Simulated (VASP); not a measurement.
# Ta4O (C2/m) in VASP: notebook

The runs below take Ta4O through single point, with PBE.

Everything below comes from runs of VASP 6.6.1. Logs are shortened: lines on timing, memory, paths and dates and some standing lists are left out, and cuts for length are marked.

## Step 1: The cell of the first run

The structure is monoclinic, space group C2/m (No. 12). Conventional cell: a = 5.939 Å, b = 9.332 Å, c = 2.905 Å, α = 90.00°, β = 102.37°, γ = 90.00°. Within 3.0 Å of Ta (site symmetry 2) lie 1 O at 2.29 Å and 6 Ta at 2.84 to 2.97 Å. Within 3.4 Å of Ta (site symmetry m) lie 2 O at 2.13 to 2.23 Å and 13 Ta at 2.78 to 3.36 Å. Within 3.0 Å of O (site symmetry 2/m) lie 6 Ta at 2.13 to 2.29 Å and 2 O at 2.90 Å.

## Step 2: Single point, PBE, collinear spin

Input file INCAR:

```
PREC     = Accurate       # precision mode
ENCUT    = 520            # plane-wave cutoff, eV
EDIFF    = 1E-6           # SCF threshold, eV
ISMEAR   = 0              # smearing method
SIGMA    = 0.1            # smearing width, eV
LREAL    = False          # projectors in reciprocal space
LASPH    = True           # aspherical terms in the spheres
NELM     = 150            # most SCF steps
ALGO     = Normal         # electronic algorithm
ISIF     = 2              # what is computed and relaxed
LWAVE    = False          # write WAVECAR
LCHARG   = False          # write CHGCAR
ISPIN    = 2              # spin polarisation
MAGMOM   = 1 1 1 1 0      # initial moments
LORBIT   = 11             # projections on sites
LMAXMIX  = 4              # l up to which the mixer works
GGA      = PE             # functional
NBANDS   = 37             # bands
```

Input file KPOINTS:

```
regular mesh
0
Gamma
  4 4 6
```

Input file POSCAR:

```
Ta4O
1.0
    2.9695675115     -4.6659627526      0.0000000000
    2.9695675115      4.6659627526      0.0000000000
   -0.6223538383      0.0000000000      2.8373196042
Ta O
4 1
Direct
    0.2548107017      0.7451892983      0.0000000000
    0.7807025994      0.7807025994      0.5967592823
    0.7451892983      0.2548107017      0.0000000000
    0.2192974006      0.2192974006      0.4032407177
    0.5000000000      0.5000000000      0.0000000000
```

Potentials or basis: VASP PAW PBE potentials, release 64 (Ta_pv, O).

Launch:

```
$ cat potpaw_PBE.64/Ta_pv/POTCAR potpaw_PBE.64/O/POTCAR > POTCAR
$ mpirun -np 1 vasp_std > vasp.out
```

OUTCAR:

```text
PREC = Accurate
   ENCUT = 520
   EDIFF = 1E-6
   ISMEAR = 0
   LREAL = False
   LASPH = True
   NELM = 150
   ISIF = 2
   ISPIN = 2
   LORBIT = 11
   GGA = PE

 ion  position               nearest neighbor table
   1  0.255  0.745  0.000-   5 2.29   4 2.84   2 2.84   3 2.97   3 2.97   4 3.13   2 3.13   2 3.20
                             4 3.20   4 3.36   2 3.36
   2  0.781  0.781  0.597-   5 2.13   5 2.23   4 2.78   3 2.84   1 2.84   4 3.11   3 3.13   1 3.13
                             1 3.20   3 3.20   4 3.26   1 3.36   3 3.36
   3  0.745  0.255  0.000-   5 2.29   4 2.84   2 2.84   1 2.97   1 2.97   2 3.13   4 3.13   4 3.20
                             2 3.20   4 3.36   2 3.36
   4  0.219  0.219  0.403-   5 2.13   5 2.23   2 2.78   3 2.84   1 2.84   2 3.11   3 3.13   1 3.13
                             3 3.20   1 3.20   2 3.26   1 3.36   3 3.36
   5  0.500  0.500  0.000-   2 2.13   4 2.13   4 2.23   2 2.23   1 2.29   3 2.29

  LATTYP: Found a base centered monoclinic cell.
 ALAT       =     5.9391350230
 B/A-ratio  =     1.5712600352
 C/A-ratio  =     0.4890902634
 COS(beta)  =    -0.2142521340

  Lattice vectors:

 A1 = (   2.9695675115,  -4.6659627526,   0.0000000000)
 A2 = (   2.9695675115,   4.6659627526,   0.0000000000)
 A3 = (  -0.6223538383,   0.0000000000,   2.8373196042)

Analysis of symmetry for initial positions (statically):
=====================================================================
 Subroutine PRICEL returns:
 Original cell was already a primitive cell.

 Routine SETGRP: Setting up the symmetry group for a
 base centered monoclinic supercell.

 Subroutine GETGRP returns: Found  4 space group operations
 (whereof  4 operations were pure point group operations)
 out of a pool of  4 trial point group operations.

The static configuration has the point symmetry C_2h.

Analysis of symmetry for dynamics (positions and initial velocities):
=====================================================================
 Subroutine PRICEL returns:
 Original cell was already a primitive cell.

 Routine SETGRP: Setting up the symmetry group for a
 base centered monoclinic supercell.

 Subroutine GETGRP returns: Found  4 space group operations
 (whereof  4 operations were pure point group operations)
 out of a pool of  4 trial point group operations.

The dynamic configuration has the point symmetry C_2h.

Analysis of structural, dynamic, and magnetic symmetry:
=====================================================================
 Subroutine PRICEL returns:
 Original cell was already a primitive cell.

 Routine SETGRP: Setting up the symmetry group for a
 base centered monoclinic supercell.

 Subroutine GETGRP returns: Found  4 space group operations
 (whereof  4 operations were pure point group operations)
 out of a pool of  4 trial point group operations.

The overall configuration has the point symmetry C_2h.

 Subroutine INISYM returns: Found  4 space group operations
 (whereof  4 operations are pure point group operations),
 and found     1 'primitive' translations

----------------------------------------------------------------------------------------

                                     Primitive cell

  volume of cell :      78.6272

  direct lattice vectors                    reciprocal lattice vectors
     2.969567512 -4.665962753  0.000000000     0.168374687 -0.107159021  0.036932263
     2.969567512  4.665962753  0.000000000     0.168374687  0.107159021  0.036932263
    -0.622353838  0.000000000  2.837319604     0.000000000  0.000000000  0.352445314

  length of vectors
     5.530781103  5.530781103  2.904773113     0.202970646  0.202970646  0.352445314

  position of ions in fractional coordinates (direct lattice)
     0.254810702  0.745189298  0.000000000
     0.780702599  0.780702599  0.596759282
     0.745189298  0.254810702  0.000000000
     0.219297401  0.219297401  0.403240718
     0.500000000  0.500000000  0.000000000

  ion indices of the primitive-cell ions
   primitive index   ion index
                 1           1
                 2           2
                 3           3
                 4           4
                 5           5

----------------------------------------------------------------------------------------

[... 26 lines left out ...]
  0.000000  0.000000  0.000000      1.000000
  0.250000  0.000000 -0.000000      4.000000
  0.500000  0.000000 -0.000000      2.000000
  0.250000  0.250000 -0.000000      2.000000
  0.500000  0.250000 -0.000000      4.000000
 -0.250000  0.250000  0.000000      2.000000
[... 16 lines left out ...]
  0.500000  0.250000  0.333333      4.000000
 -0.250000  0.250000  0.333333      4.000000
 [... further k-points ...]
   k-points           NKPTS =     34   k-points in BZ     NKDIM =     34   number of bands    NBANDS=     37
   number of dos      NEDOS =    301   number of ions     NIONS =      5
   total plane-waves  NPLWV =  42336
   dimension x,y,z NGX =    42 NGY =   42 NGZ =   24
   dimension x,y,z NGXF=    84 NGYF=   84 NGZF=   48
   ions per type =               4   1
   NGX,Y,Z   is equivalent  to a cutoff of  12.62, 12.62, 13.74 a.u.
   NGXF,Y,Z  is equivalent  to a cutoff of  25.25, 25.25, 27.47 a.u.
 SYSTEM =  unknown system
   PREC   = accura    normal or accurate (medium, high low for compatibility)
   ISTART =      0    job   : 0-new  1-cont  2-samecut
   ICHARG =      2    charge: 1-file 2-atom 10-const
   ISPIN  =      2    spin polarized calculation?
   LNONCOLLINEAR =      F non collinear calculations
   LSORBIT =      F    spin-orbit coupling
   LASPH  =      T    aspherical Exc in radial PAW
   ENCUT  =  520.0 eV  38.22 Ry    6.18 a.u.  10.28 10.28  5.40*2*pi/ulx,y,z
   NELM   =    150;   NELMIN=  2; NELMDL= -5     # of ELM steps
   EDIFF  = 0.1E-05   stopping-criterion for ELM
   LREAL  =      F    real-space projection
[... 7 lines left out ...]
   TEBEG  =    0.0;   TEEND  =   0.0 temperature during run
   PSTRESS=    0.0 pullay stress
   NELECT =      50.0000    total number of electrons
   NUPDOWN=      -1.0000    fix difference up-down
   EMIN   =  10.00;   EMAX   =-10.00  energy-range for DOS
   EFERMI =   0.00;   METHOD = LEGACY
   ISMEAR =     0;   SIGMA  =   0.10  broadening in eV -4-tet -1-fermi 0-gaus
   EFERMI_NEDOS =   21; number of points for ismear=-14 and -15
   IALGO  =     38    algorithm
   IMIX   =      4    mixing-type and parameters
     AMIX     =   0.40;   BMIX     =  1.00
     AMIX_MAG =   1.60;   BMIX_MAG =  1.00
  volume/ion in A,a.u.               =      15.73       106.12
  Fermi-wavevector in a.u.,A,eV,Ry     =   1.407799  2.660354 26.965352  1.981897
  Thomas-Fermi vector in A             =   2.530021
   LORBIT       =     11    0 simple, 1 ext, 2 COOP (PROOUT), +10 PAW based schemes
   GGA     = PE    functional components
   LHFCALC =     F    Hartree Fock is set to
   AEXX    =    0.0000 exact exchange contribution
   IVDW    =     0    specifies the selected vdW correction
   LEPSILON=     F    determine dielectric tensor
   LRPA    =     F    only Hartree local field effects (RPA)
 spin polarized calculation
 Gauss-broadening in eV      SIGMA  =   0.10
  energy-cutoff  :      520.00
  volume of cell :       78.63
 maximum number of plane-waves:      2144
 NGX is ok and might be reduce to    42

 number of electron      50.0000004 magnetization       0.0005391

 number of electron      50.0000004 magnetization      -0.0001474

 Free energy of the ion-electron system (eV)
  ---------------------------------------------------
  ext. energy  EPLUGINS =         0.00000000
  ---------------------------------------------------
  free energy    TOTEN  =       -55.73713604 eV

  energy without entropy =      -55.72359793  energy(sigma->0) =      -55.73036698

 E-fermi :   6.3306     XC(G=0): -12.6087

 val. band max:        6.3238875889   @ k =  -0.2500  -0.2500   0.3333
 cond. band min:       6.3326926794   @ k =   0.2500   0.0000  -0.0000
 fundamental gap:      0.0088050905
 Fermi energy:         6.3306045000

 spin component 1

 k-point     1 :       0.0000    0.0000    0.0000
  band No.  band energies     occupation
      1     -28.9491      1.00000
      2     -28.6476      1.00000
      3     -28.4975      1.00000
      4     -28.1317      1.00000
      5     -28.0932      1.00000
      6     -27.9126      1.00000
[... 949 lines left out ...]
     36      11.3777      0.00000
     37      11.8098      0.00000

 [... further k-points ...]

 spin component 2

 k-point     1 :       0.0000    0.0000    0.0000
  band No.  band energies     occupation
      1     -28.9493      1.00000
      2     -28.6479      1.00000
      3     -28.4978      1.00000
      4     -28.1320      1.00000
      5     -28.0935      1.00000
      6     -27.9129      1.00000
[... 949 lines left out ...]
     36      11.3776      0.00000
     37      11.8098      0.00000

 [... further k-points ...]

------------------------ aborting loop because EDIFF is reached ----------------------------------------

  FORCE on cell =-STRESS in cart. coord.  units (eV):
  Direction    XX          YY          ZZ          XY          YZ          ZX
  --------------------------------------------------------------------------------------
  -------------------------------------------------------------------------------------
  Total        0.2471889      0.0440979      0.0245114      0.0000000      0.0000000     -0.0556381
  in kB        5.0369407      0.8985784      0.4994668      0.0000000      0.0000000     -1.1337318
  external PRESSURE =       2.1449953 kB  Pullay stress =       0.0000000 kB

 VOLUME and BASIS-vectors are now :
 -----------------------------------------------------------------------------
  energy-cutoff  :      520.00
  volume of cell :       78.63
      direct lattice vectors                 reciprocal lattice vectors
     2.969567512 -4.665962753  0.000000000     0.168374687 -0.107159021  0.036932263
     2.969567512  4.665962753  0.000000000     0.168374687  0.107159021  0.036932263
    -0.622353838  0.000000000  2.837319604     0.000000000  0.000000000  0.352445314

 POSITION                                       TOTAL-FORCE (eV/Angst)
 -----------------------------------------------------------------------------------
      2.96957      2.28809      0.00000         0.000000     -0.018204      0.000000
      4.26530      0.00000      1.69320         0.047691      0.000000     -0.011874
      2.96957     -2.28809      0.00000        -0.000000      0.018204     -0.000000
      1.05148      0.00000      1.14412        -0.047691      0.000000      0.011874
      2.96957      0.00000      0.00000        -0.000000      0.000000      0.000000
 -----------------------------------------------------------------------------------
    total drift:                               -0.000000     -0.000000     -0.000000

  FREE ENERGIE OF THE ION-ELECTRON SYSTEM (eV)
  ---------------------------------------------------
  free  energy   TOTEN  =       -55.7371360364 eV

  energy  without entropy=      -55.7235979256  energy(sigma->0) =      -55.73036698

 total charge

# of ion       s       p       d       tot
------------------------------------------
    1        0.341   6.162   2.317   8.820
    2        0.344   6.200   2.350   8.894
    3        0.341   6.162   2.317   8.820
    4        0.344   6.200   2.350   8.894
    5        1.560   3.501   0.000   5.062
--------------------------------------------------
tot          2.931  28.224   9.334  40.489

 magnetization (x)

# of ion       s       p       d       tot
------------------------------------------
    1        0.000  -0.000  -0.000  -0.000
    2        0.000  -0.000  -0.000  -0.000
    3        0.000  -0.000  -0.000  -0.000
    4        0.000  -0.000  -0.000  -0.000
    5        0.000   0.000   0.000   0.000
--------------------------------------------------
tot          0.000   0.000  -0.000  -0.000
```

It took 2.6 min on 1 thread of Intel Xeon Platinum 8259CL at 2.50GHz (Skylake/Cascade Lake), shared host; peak memory 0.31 GiB.

What came out:

```
Free energy                                           : -55.7371 eV
Pressure                                              : 0.2 GPa
Largest force                                         : 0.049 eV/Å
Band gap on the k mesh                                : zero (filled and empty bands overlap)
Net moment                                            : 0.00 μB per cell
Valence electrons inside the program's atomic spheres : Ta 8.82, 8.89 (each value once); O 5.06
```

Forces on the atoms (eV/Å):
```
Ta   0.000 -0.018  0.000
Ta   0.048  0.000 -0.012
Ta   0.000  0.018  0.000
Ta  -0.048  0.000  0.012
O    0.000  0.000  0.000
```

Stress tensor (GPa, compression positive):
```
 0.50  0.00 -0.11
 0.00  0.09  0.00
-0.11  0.00  0.05
```

Caveat: the k points lie up to 0.37 Å⁻¹ apart, too coarse for converged energies and pressures of a metal; spin-orbit coupling is left out, which moves the levels of the heavy elements.

## Step 3: Single point, PBE, collinear spin

Input file INCAR:

```
SYSTEM = Ta4O
PREC     = Accurate       ! precision mode
ENCUT    = 520            ! plane-wave cutoff, eV
EDIFF    = 1E-7           ! SCF threshold, eV
ISMEAR   = 0              ! smearing method
SIGMA    = 0.1            ! smearing width, eV
LREAL    = .False.        ! projectors in reciprocal space
LASPH    = .True.         ! aspherical terms in the spheres
NELM     = 150            ! most SCF steps
ALGO     = Normal         ! electronic algorithm
ISIF     = 2              ! what is computed and relaxed
LWAVE    = .False.        ! write WAVECAR
LCHARG   = .False.        ! write CHGCAR
ISPIN    = 2              ! spin polarisation
MAGMOM   = 1 1 1 1 0      ! initial moments
LORBIT   = 11             ! projections on sites
LMAXMIX  = 4              ! l up to which the mixer works
GGA      = PE             ! functional
NBANDS   = 37             ! bands
```

Input file KPOINTS:

```
Automatic mesh
0
Gamma
  4 4 6
  0 0 0
```

POSCAR is that of step 2.

Potentials or basis: VASP PAW PBE potentials, release 64 (Ta_pv, O).

Launch:

```
$ cat potpaw_PBE.64/Ta_pv/POTCAR potpaw_PBE.64/O/POTCAR > POTCAR
$ mpirun -np 1 vasp_std > vasp.out
```

Run time: 3 min. Hardware: 1 thread of Intel Xeon Platinum 8259CL at 2.50GHz (Skylake/Cascade Lake), shared host; peak memory 0.32 GiB.

It converged, with:

| Property | Result |
| --- | --- |
| Free energy | -55.7371 eV |
| Pressure | 0.3 GPa |
| Largest force | 0.049 eV/Å |
| Band gap on the k mesh | zero (filled and empty bands overlap) |
| Net moment | 0.00 μB per cell |
| Valence electrons inside the program's atomic spheres | Ta 8.82, 8.89 (each value once); O 5.06 |

Forces on the atoms (eV/Å):
```
Ta   0.000 -0.018  0.000
Ta   0.048  0.000 -0.012
Ta   0.000  0.018  0.000
Ta  -0.048  0.000  0.012
O    0.000  0.000  0.000
```

Stress tensor (GPa, compression positive):
```
 0.54  0.00 -0.11
 0.00  0.13  0.00
-0.11  0.00  0.09
```

Levels at points of the mesh, in eV from the Fermi level:
Spin up:
| k point | band 23 | band 24 | band 25 | band 26 | band 27 | band 28 |
| --- | --- | --- | --- | --- | --- | --- |
| (0.00, 0.00, 0.00) | -0.72 | -0.54 | -0.39 | 0.51 | 0.66 | 1.96 |
| (0.50, 0.00, 0.00) | -1.47 | -0.93 | -0.75 | 0.28 | 1.71 | 1.78 |
| (0.50, 0.50, 0.00) | -1.66 | -1.62 | -1.00 | -0.50 | 1.14 | 1.99 |
| (0.00, 0.00, 0.50) | -1.76 | -1.63 | 0.06 | 0.48 | 1.02 | 1.32 |
| (0.50, 0.00, 0.50) | -1.46 | -1.04 | 0.09 | 0.29 | 0.44 | 1.53 |
| (0.50, 0.50, 0.50) | -0.63 | -0.56 | 0.51 | 2.09 | 2.98 | 3.20 |
Spin down:
```tsv
k point	band 22	band 23	band 24	band 25	band 26	band 27	band 28	band 29
(0.00, 0.00, 0.00)	-1.03	-0.72	-0.54	-0.39	0.51	0.66	1.96	2.10
(0.50, 0.00, 0.00)	-1.47	-1.47	-0.93	-0.75	0.28	1.71	1.78	2.27
(0.50, 0.50, 0.00)	-1.94	-1.66	-1.62	-1.00	-0.50	1.14	1.99	2.33
(0.00, 0.00, 0.50)	-1.91	-1.76	-1.63	0.06	0.48	1.02	1.32	1.97
(0.50, 0.00, 0.50)	-2.01	-1.46	-1.04	0.09	0.29	0.44	1.53	2.57
(0.50, 0.50, 0.50)	-2.50	-0.63	-0.56	0.51	2.09	2.98	3.20	3.49
```

Caveat: the k points lie up to 0.37 Å⁻¹ apart, too coarse for converged energies and pressures of a metal; spin-orbit coupling is left out, which moves the levels of the heavy elements.
